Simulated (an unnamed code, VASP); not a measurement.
## Two plane-wave programs on NbRh

```
Nb Rh
1.0
     4.51000    0.00000    0.00000
     0.00000    2.81300    0.00000
     0.00000    0.00000    4.80800
Nb Rh
2 2
Cartesian
  1.1275 0.0000 0.8751
  3.3825 0.0000 3.9329
  1.1275 1.4065 3.2310
  3.3825 1.4065 1.5770
```

Alike in both runs: task relaxation of cell and atoms; functional r2SCAN; k mesh 7 × 10 × 6; occupations fermi-dirac, width 0.1 eV; no spin polarisation.

|  | VASP | unnamed code |
| --- | --- | --- |
| version | VASP 6.6.1 | unnamed code |
| potentials or method | VASP PAW PBE potentials, release 64 (Nb_sv, Rh_pv) | PAW plane waves |
| plane-wave cutoff (eV) | 600 | 500 |
| valence electrons in the cell | 56 | 60 |

The unnamed code gave:

| Property | Result |
| --- | --- |
| gap on the k mesh at the Fermi level, each at its own relaxed structure (eV) | none |
| relaxed volume (Å³/atom) | 15.74 |
| relaxed length of the cell vector where the two differ most in proportion (Å) | 4.558 |

Task: Which values does VASP return?

Result: gap on the k mesh at the Fermi level, each at its own relaxed structure (eV): none; relaxed volume (Å³/atom): 15.75; relaxed length of the cell vector where the two differ most in proportion (Å): 4.561.

VASP's potentials were made for PBE, not for r2SCAN. A gap of «none» marks a metal or a gap that the smearing closes. VASP's potentials hold 56 valence electrons a cell and the unnamed code's 60, so a difference there can come from the potentials and not from the codes.

How long it took:

|  | VASP | unnamed code |
| --- | --- | --- |
| wall time | not given | 82 s |
| run on | 4 cores (one MPI rank each) | 2 threads |
| processor | virtual AMD Turin | Intel Xeon Platinum 8375C (Ice Lake) |
| launch command | `mpirun -np 4 vasp_std > vasp.out` | `dft run input.yaml --threads 2 --pin off --max-ram 5632MiB --backend cpu --events-out ev --progress --plain --runs-dir out` |

Each run was timed once on a shared host, so it is rough. The unnamed code's time covers its whole relaxation, of 8 steps. The unnamed code was a development build. These times show the scale of the cost.
